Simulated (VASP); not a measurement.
A run of VASP 6.6.1 is set up as follows.

File INCAR:

```
SYSTEM = Tl
  PREC = Accurate
  ENCUT = 520
  EDIFF = 1E-6
  ISMEAR = -1
  SIGMA = 0.05
  LREAL = .FALSE.
  LASPH = .TRUE.
  NELM = 60
  ALGO = Normal
  ISIF = 2
  LWAVE = .FALSE.
  LCHARG = .FALSE.
  GGA = CA
  NBANDS = 20
```

The input KPOINTS:

```
regular mesh
0
G
  13 13 7
  0 0 0
```

POSCAR

```
Tl
1.0
    3.4027831366      0.0000000000      0.0000000000
   -1.7013915683      2.9468966398      0.0000000000
    0.0000000000      0.0000000000      5.3092247079
Tl
2
Direct
    0.3333333333      0.6666666667      0.2500000000
    0.6666666667      0.3333333333      0.7500000000
```

Potentials or basis: VASP PAW LDA potentials, release 64 (Tl_d).

The run is started by

```sh
$ cat potpaw_LDA.64/Tl_d/POTCAR > POTCAR
$ mpirun -np 1 vasp_std > vasp.out
```

Q: What does it give for the band gap on the k mesh?

A: Zero (bands 13 and 14 overlap by 4.93 eV).

Q: Estimate the pressure.

A: 1.3 GPa.

Caveat: spin-orbit coupling is left out, which moves the levels of the heavy elements.

Cost: a run of the LDA single point behind this (2 atoms in its input) took 39 s of wall time on one MPI rank of Intel Xeon 8481C. The host was shared with other jobs, which can slow a run.
